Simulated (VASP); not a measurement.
# Ho2O (P6/mmm) in VASP: single point with PBE

Aim: the single point of Ho2O with PBE.

Program: VASP 6.6.1. These are calculated values, not measurements. Logs are shortened: lines on timing, memory, paths and dates and some standing lists are left out, and cuts for length are marked.

## (1) The cell of the first run

Symmetry: P6/mmm, No. 191, hexagonal system. The conventional cell has a = 6.618 Å, b = 6.618 Å, c = 3.063 Å, α = 90.00°, β = 90.00°, γ = 120.00°. Ho (site symmetry mmm) has 4 O at 2.45 Å and 6 Ho at 3.06 to 3.31 Å within 3.4 Å. Ho (site symmetry 6/mmm) has 14 Ho at 3.06 to 3.65 Å and 6 O at 3.82 Å within 4.0 Å. O (site symmetry -6m2) has 6 Ho at 2.45 Å and 2 O at 3.06 Å within 3.2 Å.

The cell was built from a structure type or drawn by symmetry, and may not be a known phase.

## (2) Single point, PBE

Input file INCAR:

```
ALGO = Normal ; EDIFF = 1E-6
ENCUT = 600 ; GGA = PE
GGA_COMPAT = F ; ISIF = 2
ISMEAR = 0 ; LASPH = T
LCHARG = F ; LMAXMIX = 6
LREAL = F ; LWAVE = F
NBANDS = 33 ; NELM = 200
PREC = Accurate ; SIGMA = 0.2
```

Input file KPOINTS:

```
k-points
0
Gamma
  4 4 4
```

Input file POSCAR:

```
Ho2O
1.0
    6.6180449442      0.0000000000      0.0000000000
   -3.3090224721      5.7313950451      0.0000000000
    0.0000000000      0.0000000000      3.0628614940
Ho O
4 2
Direct
    0.5000048008      0.5000048008      0.0000000000
    0.0000000000      0.0000000000      0.5000000000
    0.0000000000      0.4999951992      0.0000000000
    0.4999951992      0.0000000000      0.0000000000
    0.3333333333      0.6666666667      0.5000000000
    0.6666666667      0.3333333333      0.5000000000
```

Potentials or basis: VASP PAW PBE potentials, release 64 (Ho_3, O), 4f in core.

Run with:

```
$ cat potpaw_PBE.64/Ho_3/POTCAR potpaw_PBE.64/O/POTCAR > POTCAR
$ mpirun -np 1 vasp_std > vasp.out
```

OUTCAR:

```text
EDIFF = 1E-6
   ENCUT = 600
   GGA = PE
   ISIF = 2
   ISMEAR = 0
   LASPH = T
   LREAL = F
   NELM = 200
   PREC = Accurate

 ion  position               nearest neighbor table
   1  0.500  0.500  0.000-   5 2.45   6 2.45   5 2.45   6 2.45   3 3.31   3 3.31   4 3.31   4 3.31
                             2 3.65   2 3.65   2 3.65   2 3.65
   2  0.000  0.000  0.500-   4 3.65   4 3.65   1 3.65   1 3.65   3 3.65   3 3.65   4 3.65   4 3.65
                             3 3.65   3 3.65   1 3.65   1 3.65
   3  0.000  0.500  0.000-   6 2.45   6 2.45   5 2.45   5 2.45   1 3.31   1 3.31   4 3.31   4 3.31
                             2 3.65   2 3.65   2 3.65   2 3.65
   4  0.500  0.000  0.000-   5 2.45   5 2.45   6 2.45   6 2.45   3 3.31   1 3.31   1 3.31   3 3.31
                             2 3.65   2 3.65   2 3.65   2 3.65
   5  0.333  0.667  0.500-   3 2.45   3 2.45   4 2.45   4 2.45   1 2.45   1 2.45
   6  0.667  0.333  0.500-   3 2.45   3 2.45   4 2.45   4 2.45   1 2.45   1 2.45

  LATTYP: Found a hexagonal cell.
 ALAT       =     6.6180449442
 C/A-ratio  =     0.4628045775

  Lattice vectors:

 A1 = (   6.6180449442,   0.0000000000,   0.0000000000)
 A2 = (  -3.3090224721,   5.7313950451,   0.0000000000)
 A3 = (   0.0000000000,   0.0000000000,   3.0628614940)

Analysis of symmetry for initial positions (statically):
=====================================================================
 Subroutine PRICEL returns:
 Original cell was already a primitive cell.

 Routine SETGRP: Setting up the symmetry group for a
 hexagonal supercell.

 Subroutine GETGRP returns: Found 24 space group operations
 (whereof 24 operations were pure point group operations)
 out of a pool of 24 trial point group operations.

The static configuration has the point symmetry D_6h.

Analysis of symmetry for dynamics (positions and initial velocities):
=====================================================================
 Subroutine PRICEL returns:
 Original cell was already a primitive cell.

 Routine SETGRP: Setting up the symmetry group for a
 hexagonal supercell.

 Subroutine GETGRP returns: Found 24 space group operations
 (whereof 24 operations were pure point group operations)
 out of a pool of 24 trial point group operations.

The dynamic configuration has the point symmetry D_6h.

 Subroutine INISYM returns: Found 24 space group operations
 (whereof 24 operations are pure point group operations),
 and found     1 'primitive' translations

----------------------------------------------------------------------------------------

                                     Primitive cell

  volume of cell :     116.1763

  direct lattice vectors                    reciprocal lattice vectors
     6.618044944  0.000000000  0.000000000     0.151102026  0.087238795  0.000000000
    -3.309022472  5.731395045  0.000000000     0.000000000  0.174477591  0.000000000
     0.000000000  0.000000000  3.062861494     0.000000000  0.000000000  0.326492073

  length of vectors
     6.618044944  6.618044944  3.062861494     0.174477591  0.174477591  0.326492073

  position of ions in fractional coordinates (direct lattice)
     0.500004801  0.500004801  0.000000000
     0.000000000  0.000000000  0.500000000
     0.000000000  0.499995199  0.000000000
     0.499995199  0.000000000  0.000000000
     0.333333333  0.666666667  0.500000000
     0.666666667  0.333333333  0.500000000

  ion indices of the primitive-cell ions
   primitive index   ion index
                 1           1
                 2           2
                 3           3
                 4           4
                 5           5
                 6           6

----------------------------------------------------------------------------------------

 KPOINTS: k-points

Automatic generation of k-mesh.
 Grid dimensions read from file:
 generate k-points for:    4    4    4

 Generating k-lattice:

  Cartesian coordinates                     Fractional coordinates (reciprocal lattice)
     0.037775507  0.021809699  0.000000000     0.250000000  0.000000000  0.000000000
     0.000000000  0.043619398  0.000000000     0.000000000  0.250000000  0.000000000
     0.000000000  0.000000000  0.081623018     0.000000000  0.000000000  0.250000000

  Length of vectors
     0.043619398  0.043619398  0.081623018

  Shift w.r.t. Gamma in fractional coordinates (k-lattice)
     0.000000000  0.000000000  0.000000000

 Subroutine IBZKPT returns following result:
 ===========================================

 Found     12 irreducible k-points:

 Following reciprocal coordinates:
            Coordinates               Weight
  0.000000  0.000000  0.000000      1.000000
  0.250000 -0.000000  0.000000      6.000000
  0.500000 -0.000000  0.000000      3.000000
  0.250000  0.250000  0.000000      6.000000
  0.000000  0.000000  0.250000      2.000000
  0.250000 -0.000000  0.250000     12.000000
  0.500000 -0.000000  0.250000      6.000000
  0.250000  0.250000  0.250000     12.000000
  0.000000  0.000000  0.500000      1.000000
  0.250000 -0.000000  0.500000      6.000000
  0.500000 -0.000000  0.500000      3.000000
  0.250000  0.250000  0.500000      6.000000
   k-points           NKPTS =     12   k-points in BZ     NKDIM =     12   number of bands    NBANDS=     33
   number of dos      NEDOS =    301   number of ions     NIONS =      6
   total plane-waves  NPLWV =  69984
   dimension x,y,z NGX =    54 NGY =   54 NGZ =   24
   dimension x,y,z NGXF=   108 NGYF=  108 NGZF=   48
   ions per type =               4   2
   NGX,Y,Z   is equivalent  to a cutoff of  13.56, 13.56, 13.03 a.u.
   NGXF,Y,Z  is equivalent  to a cutoff of  27.13, 27.13, 26.05 a.u.
 SYSTEM =  unknown system
   PREC   = accura    normal or accurate (medium, high low for compatibility)
   ISTART =      0    job   : 0-new  1-cont  2-samecut
   ICHARG =      2    charge: 1-file 2-atom 10-const
   ISPIN  =      1    spin polarized calculation?
   LNONCOLLINEAR =      F non collinear calculations
   LSORBIT =      F    spin-orbit coupling
   LASPH  =      T    aspherical Exc in radial PAW
   ENCUT  =  600.0 eV  44.10 Ry    6.64 a.u.  13.22 13.22  6.12*2*pi/ulx,y,z
   NELM   =    200;   NELMIN=  2; NELMDL= -5     # of ELM steps
   EDIFF  = 0.1E-05   stopping-criterion for ELM
   LREAL  =      F    real-space projection
   EDIFFG = 0.1E-04   stopping-criterion for IOM
   NSW    =      0    number of steps for IOM
   IBRION =     -1    ionic relax: 0-MD 1-quasi-New 2-CG
   NFREE  =      0    steps in history (QN), initial steepest desc. (CG)
   ISIF   =      2    stress and relaxation
   ISYM   =      2    0-nonsym 1-usesym 2-fastsym
   POTIM  = 0.5000    time-step for ionic-motion
   TEBEG  =    0.0;   TEEND  =   0.0 temperature during run
   PSTRESS=    0.0 pullay stress
   NELECT =      48.0000    total number of electrons
   NUPDOWN=      -1.0000    fix difference up-down
   EMIN   =  10.00;   EMAX   =-10.00  energy-range for DOS
   EFERMI =   0.00;   METHOD = LEGACY
   ISMEAR =     0;   SIGMA  =   0.20  broadening in eV -4-tet -1-fermi 0-gaus
   EFERMI_NEDOS =   21; number of points for ismear=-14 and -15
   IALGO  =     38    algorithm
   IMIX   =      4    mixing-type and parameters
     AMIX     =   0.40;   BMIX     =  1.00
     AMIX_MAG =   1.60;   BMIX_MAG =  1.00
  volume/ion in A,a.u.               =      19.36       130.67
  Fermi-wavevector in a.u.,A,eV,Ry     =   1.219316  2.304172 20.228195  1.486730
  Thomas-Fermi vector in A             =   2.354572
   LORBIT       =      0    0 simple, 1 ext, 2 COOP (PROOUT), +10 PAW based schemes
   GGA     = PE    functional components
   LHFCALC =     F    Hartree Fock is set to
   AEXX    =    0.0000 exact exchange contribution
   IVDW    =     0    specifies the selected vdW correction
   LEPSILON=     F    determine dielectric tensor
   LRPA    =     F    only Hartree local field effects (RPA)
 non-spin polarized calculation
 Gauss-broadening in eV      SIGMA  =   0.20
  energy-cutoff  :      600.00
  volume of cell :      116.18
 maximum number of plane-waves:      3912
 NGX is ok and might be reduce to    54
   NGX = 27   NGY = 27   NGZ = 13

 number of electron      47.9999997 magnetization

 Free energy of the ion-electron system (eV)
  ---------------------------------------------------
  ext. energy  EPLUGINS =         0.00000000
  ---------------------------------------------------
  free energy    TOTEN  =       -37.52479776 eV

  energy without entropy =      -37.41796676  energy(sigma->0) =      -37.47138226

 E-fermi :   4.6746     XC(G=0): -10.8043

 val. band max:        4.6718207902   @ k =   0.0000   0.0000   0.0000
 cond. band min:       4.6763152063   @ k =   0.2500  -0.0000   0.0000
 fundamental gap:      0.0044944161
 Fermi energy:         4.6745949514

 k-point     1 :       0.0000    0.0000    0.0000
  band No.  band energies     occupation
      1     -20.7756      2.00000
      2     -19.9027      2.00000
      3     -19.9027      2.00000
      4     -19.4305      2.00000
      5     -19.4305      2.00000
      6     -19.3392      2.00000
[... 25 lines left out ...]
     32       8.0741      0.00000
     33       8.5034      0.00000

 k-point     2 :       0.2500   -0.0000    0.0000
  band No.  band energies     occupation
      1     -20.6463      2.00000
      2     -19.9009      2.00000
      3     -19.8299      2.00000
      4     -19.5632      2.00000
      5     -19.4746      2.00000
      6     -19.3605      2.00000
[... 25 lines left out ...]
     32       8.2974      0.00000
     33       8.4420      0.00000
[... 322 lines left out ...]
     32       9.2001      0.00000
     33       9.4144      0.00000

 k-point    12 :       0.2500    0.2500    0.5000
  band No.  band energies     occupation
      1     -20.5941      2.00000
      2     -20.4478      2.00000
      3     -20.2866      2.00000
      4     -19.9408      2.00000
      5     -19.9039      2.00000
      6     -19.6745      2.00000
[... 25 lines left out ...]
     32       9.0063      0.00000
     33       9.5992      0.00000

------------------------ aborting loop because EDIFF is reached ----------------------------------------

  FORCE on cell =-STRESS in cart. coord.  units (eV):
  Direction    XX          YY          ZZ          XY          YZ          ZX
  --------------------------------------------------------------------------------------
  -------------------------------------------------------------------------------------
  Total        0.8500193      0.8500193      0.2839326      0.0000000      0.0000000      0.0000000
  in kB       11.7225459     11.7225459      3.9156906      0.0000000      0.0000000      0.0000000
  external PRESSURE =       9.1202608 kB  Pullay stress =       0.0000000 kB

 VOLUME and BASIS-vectors are now :
 -----------------------------------------------------------------------------
  energy-cutoff  :      600.00
  volume of cell :      116.18
      direct lattice vectors                 reciprocal lattice vectors
     6.618044944  0.000000000  0.000000000     0.151102026  0.087238795  0.000000000
    -3.309022472  5.731395045  0.000000000     0.000000000  0.174477591  0.000000000
     0.000000000  0.000000000  3.062861494     0.000000000  0.000000000  0.326492073

 POSITION                                       TOTAL-FORCE (eV/Angst)
 -----------------------------------------------------------------------------------
      1.65453      2.86573      0.00000         0.000000      0.000000     -0.000000
      0.00000      0.00000      1.53143         0.000000      0.000000     -0.000000
     -1.65450      2.86567      0.00000         0.000000      0.000000     -0.000000
      3.30899      0.00000      0.00000        -0.000000      0.000000     -0.000000
     -0.00000      3.82093      1.53143         0.000000      0.000000      0.000000
      3.30902      1.91047      1.53143         0.000000      0.000000     -0.000000
 -----------------------------------------------------------------------------------
    total drift:                                0.000000      0.000000      0.000000

  FREE ENERGIE OF THE ION-ELECTRON SYSTEM (eV)
  ---------------------------------------------------
  free  energy   TOTEN  =       -37.5247977623 eV

  energy  without entropy=      -37.4179667583  energy(sigma->0) =      -37.47138226
```

It took 49 s on 1 thread of Intel Xeon Platinum 8488C (Sapphire Rapids), shared host; peak memory 0.26 GiB.

What came out:

| Quantity | Value |
| --- | --- |
| Free energy | -37.5248 eV |
| Pressure | 0.9 GPa |
| Band gap on the k mesh | zero (bands 24 and 25 overlap by 0.69 eV) |

Caveat: the k points lie up to 0.51 Å⁻¹ apart, too coarse for converged energies and pressures of a metal; spin-orbit coupling is left out, which moves the levels of the heavy elements; the 4f electrons are frozen in the core, so they carry no moment and show no levels; the run has no spin polarisation. With open d or f shells a metallic result of PBE can be an artefact of self-interaction; +U or a hybrid may open a gap.
